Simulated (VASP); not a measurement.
AlGaN2, 4 atoms in the cell. Symmetry: P-4m2, No. 115, tetragonal system. Conventional cell: a = 3.013 Å, b = 3.013 Å, c = 4.600 Å, α = 90.00°, β = 90.00°, γ = 90.00°. Al (site symmetry -4m2) has 4 N at 1.87 Å within 2.5 Å. Ga (site symmetry -4m2) has 4 N at 1.92 Å within 2.6 Å. Within 2.5 Å of N (site symmetry 2mm) lie 2 Al at 1.87 Å and 2 Ga at 1.92 Å.  This cell differs from its parent crystal: biaxial strain in the a-b plane: -4.0 %, then relaxed in part.

| Item | Value |
| --- | --- |
| Program | VASP 6.6.1 |
| Task | single point |
| Functional | r2SCAN |
| Potentials or basis | VASP PAW PBE potentials, release 64 (Al, Ga_d, N_h) |
| Cutoff | 1460 eV |
| k mesh | 8 × 8 × 6 |
| Occupations | gaussian, width 0.02 eV |
| Spin | no spin polarisation |
| Dipole correction | no |
| Further INCAR settings | ALGO = Normal; EDIFF = 1e-06; NBANDS = 21 |

Potentials or basis: VASP PAW PBE potentials, release 64 (Al, Ga_d, N_h).

Command:

```bash
$ cat potpaw_PBE.64/Al/POTCAR potpaw_PBE.64/Ga_d/POTCAR potpaw_PBE.64/N_h/POTCAR > POTCAR
$ cp INCAR.step1 INCAR
$ mpirun -np 1 vasp_std > vasp.out
$ cp INCAR.step2 INCAR
$ mpirun -np 1 vasp_std > vasp.out
```

Hardware: 1 thread of Intel(R) Xeon(R) Platinum 8488C (Sapphire Rapids), on a shared host.

How long does it take, and how much memory?

Run time: 8.6 min on 1 thread of Intel(R) Xeon(R) Platinum 8488C (Sapphire Rapids) (shared host), peak memory 0.51 GiB. Counts: k points 60.
